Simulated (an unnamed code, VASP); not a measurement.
Two plane-wave programs on TlCl5

```
Tl Cl
1.0
     5.07300    0.00000    0.00000
    -2.53650    4.39335    0.00000
     0.00000    0.00000    7.44099
Tl Cl
1 5
Direct
  0.00000 0.00000 0.00000
  0.33333 0.66667 0.00000
  0.66667 0.33333 0.00000
  0.00000 0.00000 0.50000
  0.33333 0.66667 0.50000
  0.66667 0.33333 0.50000
```

Alike in both runs: task relaxation of cell and atoms; functional PBE; k mesh 12 × 12 × 6; occupations gaussian, width 0.1 eV; no spin polarisation.

```csv
,VASP,unnamed code
version,VASP 6.6.1,unnamed code
potentials or method,"VASP PAW PBE potentials, release 64 (Tl_d, Cl)","scalar-relativistic, plane waves, PAW"
plane-wave cutoff (eV),600,420
valence electrons in the cell,48,48
```

```csv
,VASP,unnamed code,unnamed code less VASP
"gap on the k mesh at the Fermi level, each at its own relaxed structure (eV)",none,none,-
relaxed volume (Å³/atom),28.42,28.52,+0.091
relaxed length of the cell vector where the two differ most in proportion (Å),7.620,7.636,+0.0159
```

A gap of «none» marks a metal or a gap that the smearing closes.

Neither program's run includes spin-orbit coupling.

Run times:

|  | VASP | unnamed code |
| --- | --- | --- |
| wall time | not given | 110 s |
| run on | 1 core | 1 thread |
| processor | Intel Xeon 8259CL | Intel Xeon at 2.8 GHz (Skylake/Cascade Lake) |
| launch command | `mpirun -np 1 vasp_std > vasp.out` | `dft run input.yaml --threads 1 --pin off --max-ram 2560MiB --backend cpu --events-out ev --progress --plain --runs-dir out` |

Each time is that of a single run on a shared host, so it is rough. The unnamed code's time covers its whole relaxation, of 6 steps. The unnamed code was a development build. These times show the scale of the cost.
